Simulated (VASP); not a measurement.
# Mn (C2/c) in VASP: single point with BLYP

Aim: the single point of Mn with BLYP.

Program: VASP 6.6.1. These are calculated values, not measurements. Logs are shortened: lines on timing, memory, paths and dates and some standing lists are left out, and cuts for length are marked.

### Step 1. The cell of the first run

The typed cell holds 2 atoms: a = 4.031 Å, b = 4.031 Å, c = 2.508 Å, α = 97.77°, β = 97.77°, γ = 146.32°.

### Step 2. Single point, BLYP, collinear spin, ferromagnetic start (9.99 Å³/atom)

The input, INCAR:

```
SYSTEM = Mn
AGGAC = 1.0
AGGAX = 1.0
ALDAC = 0.0
ALDAX = 1.0
ALGO = Normal
EDIFF = 1E-6
ENCUT = 520
GGA = B5
ISIF = 2
ISMEAR = -1
ISPIN = 2
KPAR = 4
LASPH = .TRUE.
LCHARG = .FALSE.
LMAXMIX = 4
LORBIT = 11
LREAL = .FALSE.
LWAVE = .FALSE.
MAGMOM = 0.63 0.63
NBANDS = 24
NELM = 150
PREC = Accurate
SIGMA = 0.05
```

The input, KPOINTS:

```
k-points
0
G
  17 17 15
  0 0 0
```

The input, POSCAR:

```
Mn
1.0
   -2.7281542868      2.7273813261      1.1677761943
    2.7273813261     -2.7281542868      1.1677761943
    1.5685375362      1.5685375362     -1.1691918732
Mn
2
Direct
    0.9999986299      0.0000013701      0.0000000000
    0.7500013701      0.2499986299      0.5000000000
```

Potentials or basis: VASP PAW PBE potentials, release 64 (Mn_pv).

Started as:

```bash
$ cat potpaw_PBE.64/Mn_pv/POTCAR > POTCAR
$ mpirun -np 4 vasp_std > vasp.out
```

OUTCAR:

```text
SYSTEM = Mn
   EDIFF = 1E-6
   ENCUT = 520
   GGA = B5
   ISIF = 2
   ISMEAR = -1
   ISPIN = 2
   LASPH = .TRUE.
   LORBIT = 11
   LREAL = .FALSE.
   NELM = 150
   PREC = Accurate

 ion  position               nearest neighbor table
   1  1.000  0.000  0.000-   2 2.30   2 2.30   2 2.30   2 2.30   2 2.83   2 2.83   2 2.83   2 2.83

   2  0.750  0.250  0.500-   1 2.30   1 2.30   1 2.30   1 2.30   1 2.83   1 2.83   1 2.83   1 2.83

  Warning from LATTYP: Got some problem with cell dimensions!
  Tried to take original basis but could not verify dimensions!
  LATTYP: Found a base centered monoclinic cell.
 ALAT       =     2.3355526444
 B/A-ratio  =     3.3034119236
 C/A-ratio  =     1.0726490003
 COS(beta)  =    -0.4651562948

  Lattice vectors:

 A1 = (   2.7281542868,  -2.7273813261,  -1.1677761943)
 A2 = (  -2.7273813261,   2.7281542868,  -1.1677761943)
 A3 = (   1.5677645755,   1.5677645755,   1.1663605154)

Analysis of symmetry for initial positions (statically):
=====================================================================
 Subroutine PRICEL returns:
 Original cell was already a primitive cell.

 Routine SETGRP: Setting up the symmetry group for a
 base centered monoclinic supercell.

 Subroutine GETGRP returns: Found  4 space group operations
 (whereof  2 operations were pure point group operations)
 out of a pool of  4 trial point group operations.

The static configuration has the point symmetry C_2 .
 The point group associated with its full space group is C_2h.

Analysis of symmetry for dynamics (positions and initial velocities):
=====================================================================
 Subroutine PRICEL returns:
 Original cell was already a primitive cell.

 Routine SETGRP: Setting up the symmetry group for a
 base centered monoclinic supercell.

 Subroutine GETGRP returns: Found  4 space group operations
 (whereof  2 operations were pure point group operations)
 out of a pool of  4 trial point group operations.

The dynamic configuration has the point symmetry C_2 .
 The point group associated with its full space group is C_2h.

Analysis of structural, dynamic, and magnetic symmetry:
=====================================================================
 Subroutine PRICEL returns:
 Original cell was already a primitive cell.

 Routine SETGRP: Setting up the symmetry group for a
 base centered monoclinic supercell.

 Subroutine GETGRP returns: Found  4 space group operations
 (whereof  2 operations were pure point group operations)
 out of a pool of  4 trial point group operations.

The overall configuration has the point symmetry C_2 .
 The point group associated with its full space group is C_2h.

 Subroutine INISYM returns: Found  4 space group operations
 (whereof  2 operations are pure point group operations),
 and found     1 'primitive' translations

----------------------------------------------------------------------------------------

                                     Primitive cell

  volume of cell :      19.9809

  direct lattice vectors                    reciprocal lattice vectors
    -2.728154287  2.727381326  1.167776194     0.067966702  0.251266761  0.428269886
     2.727381326 -2.728154287  1.167776194     0.251266761  0.067966702  0.428269886
     1.568537536  1.568537536 -1.169191873     0.318846930  0.318846930  0.000211047

  length of vectors
     4.030525518  4.030525518  2.507514634     0.501168188  0.501168188  0.450917702

  position of ions in fractional coordinates (direct lattice)
     0.999998630  0.000001370  0.000000000
     0.750001370  0.249998630  0.500000000

  ion indices of the primitive-cell ions
   primitive index   ion index
                 1           1
                 2           2

----------------------------------------------------------------------------------------

 KPOINTS: k-points

Automatic generation of k-mesh.
 Grid dimensions read from file:
 generate k-points for:   17   17   15

 Generating k-lattice:

  Cartesian coordinates                     Fractional coordinates (reciprocal lattice)
     0.003998041  0.014780398  0.025192346     0.058823529 -0.000000000  0.000000000
     0.014780398  0.003998041  0.025192346    -0.000000000  0.058823529  0.000000000
     0.021256462  0.021256462  0.000014070     0.000000000  0.000000000  0.066666667

  Length of vectors
     0.029480482  0.029480482  0.030061180

  Shift w.r.t. Gamma in fractional coordinates (k-lattice)
     0.000000000  0.000000000  0.000000000

 Subroutine IBZKPT returns following result:
 ===========================================

 Found   1152 irreducible k-points:

 Following reciprocal coordinates:
            Coordinates               Weight
  0.000000  0.000000  0.000000      1.000000
  0.058824  0.000000 -0.000000      4.000000
  0.117647 -0.000000  0.000000      4.000000
  0.176471  0.000000 -0.000000      4.000000
  0.235294 -0.000000  0.000000      4.000000
  0.294118  0.000000  0.000000      4.000000
[... 16 lines left out ...]
 -0.176471  0.058824  0.000000      4.000000
 -0.117647  0.058824 -0.000000      4.000000
 [... further k-points ...]
   k-points           NKPTS =   1152   k-points in BZ     NKDIM =   1152   number of bands    NBANDS=     24
   number of dos      NEDOS =    301   number of ions     NIONS =      2
   total plane-waves  NPLWV =  18000
   dimension x,y,z NGX =    30 NGY =   30 NGZ =   20
   dimension x,y,z NGXF=    60 NGYF=   60 NGZF=   40
   ions per type =               2
   NGX,Y,Z   is equivalent  to a cutoff of  12.37, 12.37, 13.26 a.u.
   NGXF,Y,Z  is equivalent  to a cutoff of  24.75, 24.75, 26.52 a.u.
 SYSTEM =  Mn
   PREC   = accura    normal or accurate (medium, high low for compatibility)
   ISTART =      0    job   : 0-new  1-cont  2-samecut
   ICHARG =      2    charge: 1-file 2-atom 10-const
   ISPIN  =      2    spin polarized calculation?
   LNONCOLLINEAR =      F non collinear calculations
   LSORBIT =      F    spin-orbit coupling
   LASPH  =      T    aspherical Exc in radial PAW
   ENCUT  =  520.0 eV  38.22 Ry    6.18 a.u.   7.49  7.49  4.66*2*pi/ulx,y,z
   NELM   =    150;   NELMIN=  2; NELMDL= -5     # of ELM steps
   EDIFF  = 0.1E-05   stopping-criterion for ELM
   LREAL  =      F    real-space projection
   EDIFFG = 0.1E-04   stopping-criterion for IOM
   NSW    =      0    number of steps for IOM
   IBRION =     -1    ionic relax: 0-MD 1-quasi-New 2-CG
   NFREE  =      0    steps in history (QN), initial steepest desc. (CG)
   ISIF   =      2    stress and relaxation
   ISYM   =      2    0-nonsym 1-usesym 2-fastsym
   POTIM  = 0.5000    time-step for ionic-motion
   TEBEG  =    0.0;   TEEND  =   0.0 temperature during run
   PSTRESS=    0.0 pullay stress
   NELECT =      26.0000    total number of electrons
   NUPDOWN=      -1.0000    fix difference up-down
   EMIN   =  10.00;   EMAX   =-10.00  energy-range for DOS
   EFERMI =   0.00;   METHOD = LEGACY
   ISMEAR =    -1;   SIGMA  =   0.05  broadening in eV -4-tet -1-fermi 0-gaus
   EFERMI_NEDOS =   21; number of points for ismear=-14 and -15
   IALGO  =     38    algorithm
   IMIX   =      4    mixing-type and parameters
     AMIX     =   0.40;   BMIX     =  1.00
     AMIX_MAG =   1.60;   BMIX_MAG =  1.00
  volume/ion in A,a.u.               =       9.99        67.42
  Fermi-wavevector in a.u.,A,eV,Ry     =   1.787287  3.377483 43.462392  3.194396
  Thomas-Fermi vector in A             =   2.850697
   LORBIT       =     11    0 simple, 1 ext, 2 COOP (PROOUT), +10 PAW based schemes
   GGA     = B5    functional components
   LHFCALC =     F    Hartree Fock is set to
   AEXX    =    0.0000 exact exchange contribution
   IVDW    =     0    specifies the selected vdW correction
   LEPSILON=     F    determine dielectric tensor
   LRPA    =     F    only Hartree local field effects (RPA)
 spin polarized calculation
  energy-cutoff  :      520.00
  volume of cell :       19.98
 maximum number of plane-waves:       555
 NGX is ok and might be reduce to    30

 number of electron      25.9999992 magnetization       0.0017538

 Free energy of the ion-electron system (eV)
  ---------------------------------------------------
  ext. energy  EPLUGINS =         0.00000000
  ---------------------------------------------------
  free energy    TOTEN  =       -15.09257275 eV

  energy without entropy =      -15.06297663  energy(sigma->0) =      -15.07777469

 E-fermi :  12.2834     XC(G=0): -13.8624

 val. band max:       12.2828756057   @ k =  -0.2941   0.0588   0.1333
 cond. band min:      12.2835215942   @ k =   0.2941   0.0588  -0.0000
 fundamental gap:      0.0006459885
 Fermi energy:        12.2834166845

 spin component 1

 k-point     1 :       0.0000    0.0000    0.0000
  band No.  band energies     occupation
      1     -36.4251      1.00000
      2     -35.5478      1.00000
      3     -35.4040      1.00000
      4     -35.3971      1.00000
      5     -35.3000      1.00000
      6     -35.2761      1.00000
[... 16 lines left out ...]
     23      40.0995      0.00000
     24      40.1204      0.00000

 k-point     2 :       0.0588    0.0000   -0.0000
  band No.  band energies     occupation
      1     -36.4133      1.00000
      2     -35.5556      1.00000
      3     -35.4296      1.00000
      4     -35.4242      1.00000
      5     -35.3078      1.00000
      6     -35.2777      1.00000
[... 16 lines left out ...]
     23      38.6709      0.00000
     24      39.3616      0.00000

 k-point     3 :       0.1176   -0.0000    0.0000
  band No.  band energies     occupation
      1     -36.3793      1.00000
      2     -35.5836      1.00000
      3     -35.5024      1.00000
      4     -35.4967      1.00000
      5     -35.3288      1.00000
      6     -35.2828      1.00000
[... 16 lines left out ...]
     23      36.7830      0.00000
     24      38.1026      0.00000
[... 514 lines left out ...]
 k-point    23 :      -0.1765    0.0588    0.0000
  band No.  band energies     occupation
      1     -36.3534      1.00000
      2     -35.5888      1.00000
      3     -35.5007      1.00000
      4     -35.4929      1.00000
      5     -35.3404      1.00000
      6     -35.2995      1.00000
[... 16 lines left out ...]
     23      36.8297      0.00000
     24      37.8421      0.00000

 k-point    24 :      -0.1176    0.0588   -0.0000
  band No.  band energies     occupation
      1     -36.3949      1.00000
      2     -35.5550      1.00000
      3     -35.4337      1.00000
      4     -35.4209      1.00000
      5     -35.3117      1.00000
      6     -35.2935      1.00000
[... 16 lines left out ...]
     23      38.5825      0.00000
     24      39.3890      0.00000

 [... further k-points ...]

 Fermi energy:        12.2834166845

 spin component 2

 k-point     1 :       0.0000    0.0000    0.0000
  band No.  band energies     occupation
      1     -36.4242      1.00000
      2     -35.5468      1.00000
      3     -35.4029      1.00000
      4     -35.3961      1.00000
      5     -35.2989      1.00000
      6     -35.2751      1.00000
[... 16 lines left out ...]
     23      40.0997      0.00000
     24      40.1207      0.00000

 k-point     2 :       0.0588    0.0000   -0.0000
  band No.  band energies     occupation
      1     -36.4124      1.00000
      2     -35.5546      1.00000
      3     -35.4286      1.00000
      4     -35.4232      1.00000
      5     -35.3067      1.00000
      6     -35.2767      1.00000
[... 16 lines left out ...]
     23      38.6711      0.00000
     24      39.3618      0.00000

 k-point     3 :       0.1176   -0.0000    0.0000
  band No.  band energies     occupation
      1     -36.3785      1.00000
      2     -35.5826      1.00000
      3     -35.5014      1.00000
      4     -35.4957      1.00000
      5     -35.3278      1.00000
      6     -35.2819      1.00000
[... 16 lines left out ...]
     23      36.7830      0.00000
     24      38.1027      0.00000
[... 514 lines left out ...]
 k-point    23 :      -0.1765    0.0588    0.0000
  band No.  band energies     occupation
      1     -36.3525      1.00000
      2     -35.5878      1.00000
      3     -35.4997      1.00000
      4     -35.4918      1.00000
      5     -35.3395      1.00000
      6     -35.2985      1.00000
[... 16 lines left out ...]
     23      36.8298      0.00000
     24      37.8422      0.00000

 k-point    24 :      -0.1176    0.0588   -0.0000
  band No.  band energies     occupation
      1     -36.3940      1.00000
      2     -35.5540      1.00000
      3     -35.4326      1.00000
      4     -35.4199      1.00000
      5     -35.3107      1.00000
      6     -35.2926      1.00000
[... 16 lines left out ...]
     23      38.5827      0.00000
     24      39.3891      0.00000

 [... further k-points ...]

------------------------ aborting loop because EDIFF is reached ----------------------------------------

  FORCE on cell =-STRESS in cart. coord.  units (eV):
  Direction    XX          YY          ZZ          XY          YZ          ZX
  --------------------------------------------------------------------------------------
  -------------------------------------------------------------------------------------
  Total        4.8834041      4.8834041      4.6171266     -0.3602044      0.0095585      0.0095585
  in kB      391.5781695    391.5781695    370.2265739    -28.8831669      0.7664552      0.7664552
  external PRESSURE =     384.4609710 kB  Pullay stress =       0.0000000 kB

 VOLUME and BASIS-vectors are now :
 -----------------------------------------------------------------------------
  energy-cutoff  :      520.00
  volume of cell :       19.98
      direct lattice vectors                 reciprocal lattice vectors
    -2.728154287  2.727381326  1.167776194     0.067966702  0.251266761  0.428269886
     2.727381326 -2.728154287  1.167776194     0.251266761  0.067966702  0.428269886
     1.568537536  1.568537536 -1.169191873     0.318846930  0.318846930  0.000211047

 POSITION                                       TOTAL-FORCE (eV/Angst)
 -----------------------------------------------------------------------------------
     -2.72815      2.72737      1.16778         0.004635     -0.004635      0.000000
     -0.58001      2.14777      0.58318        -0.004635      0.004635     -0.000000
 -----------------------------------------------------------------------------------
    total drift:                                0.000000     -0.000000     -0.000000

  FREE ENERGIE OF THE ION-ELECTRON SYSTEM (eV)
  ---------------------------------------------------
  free  energy   TOTEN  =       -15.0925727469 eV

  energy  without entropy=      -15.0629766316  energy(sigma->0) =      -15.07777469

 total charge

# of ion       s       p       d       tot
------------------------------------------
    1        0.451   6.445   5.305  12.200
    2        0.451   6.445   5.305  12.200
--------------------------------------------------
tot          0.901  12.889  10.609  24.400

 magnetization (x)

# of ion       s       p       d       tot
------------------------------------------
    1       -0.000  -0.000   0.001   0.001
    2       -0.000  -0.000   0.001   0.001
--------------------------------------------------
tot         -0.000  -0.000   0.002   0.002
```

Run time: 14 min. Hardware: 4 MPI ranks of Oxide Virtual Turin-like, shared host; peak memory 0.73 GiB.

Results:

```
Free energy                                           : -15.0926 eV
Pressure                                              : 38.4 GPa
Largest force                                         : 0.007 eV/Å
Band gap on the k mesh                                : zero (filled and empty bands overlap)
Net moment                                            : 0.00 μB per cell
Valence electrons inside the program's atomic spheres : Mn 12.20
```

Forces in eV/Å, atoms in the order of the input:
```
Mn   0.005 -0.005  0.000
Mn  -0.005  0.005  0.000
```

Levels at points of the mesh, in eV from the Fermi level:
Spin up:
| k point | band 10 | band 11 | band 12 | band 13 | band 14 | band 15 | band 16 | band 17 |
| --- | --- | --- | --- | --- | --- | --- | --- | --- |
| (0.00, 0.00, 0.00) | -2.16 | -1.22 | -0.54 | -0.53 | -0.53 | 0.57 | 0.63 | 1.14 |
Spin down:
```csv
k point,band 11,band 12,band 13,band 14,band 15,band 16
"(0.00, 0.00, 0.00)",-1.22,-0.54,-0.53,-0.53,0.57,0.63
```

Caveat: the cell stands under pressure; the moments typed at the start vanished in this run; the PAW data sets were made with another functional, which shifts forces and pressure a little.
